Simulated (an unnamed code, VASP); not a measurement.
## Two plane-wave programs on CCl2F2

```xyz
5
Lattice="2.8339 0.0000 0.0000 -1.4169 2.4542 0.0000 0.0000 0.0000 13.0434" Properties=species:S:1:pos:R:3 pbc="T T T"
C     0.0000    0.0000    0.0000
Cl    0.0000    1.6361    4.5471
Cl    1.4169    0.8181    8.4963
F     0.0000    1.6361   11.9633
F     1.4169    0.8181    1.0801
```

Alike in both runs: functional PBE; k mesh 6 × 6 × 4; occupations gaussian, width 0.1 eV; no spin polarisation.

The unnamed code relaxed the structure, and its values are those at the end. VASP's run is a single point on that final structure, the one shown.

|  | VASP | unnamed code |
| --- | --- | --- |
| version | VASP 6.6.1 | unnamed code |
| potentials or method | VASP PAW PBE potentials, release 64 (C, Cl, F), cutoff 520 eV | scalar-relativistic, plane waves, PAW |
| valence electrons in the cell | 32 | 32 |

The unnamed code gave:

```
gap on the k mesh at the Fermi level (eV) : none
pressure (GPa)                            : 0.2
rms of the force components (eV/Å)        : 0.005
```

Which values does VASP return?

gap on the k mesh at the Fermi level (eV): none; pressure (GPa): 0.0; rms of the force components (eV/Å): 0.000.

A gap of «none» marks a metal or a gap that the smearing closes.

The k mesh is coarse, so the values compare programs but aren't converged.

Time and hardware:

- unnamed code: 101 s of wall time on 1 thread of an Arm Neoverse V2, started by `dft run input.yaml --threads 1 --pin off --max-ram 2560MiB --backend cpu --events-out ev --progress --plain --runs-dir out`.

Each time is that of a single run on a shared host, so it is rough. The unnamed code's time covers its whole relaxation, of 37 steps. The unnamed code was a development build. These times show the scale of the cost.
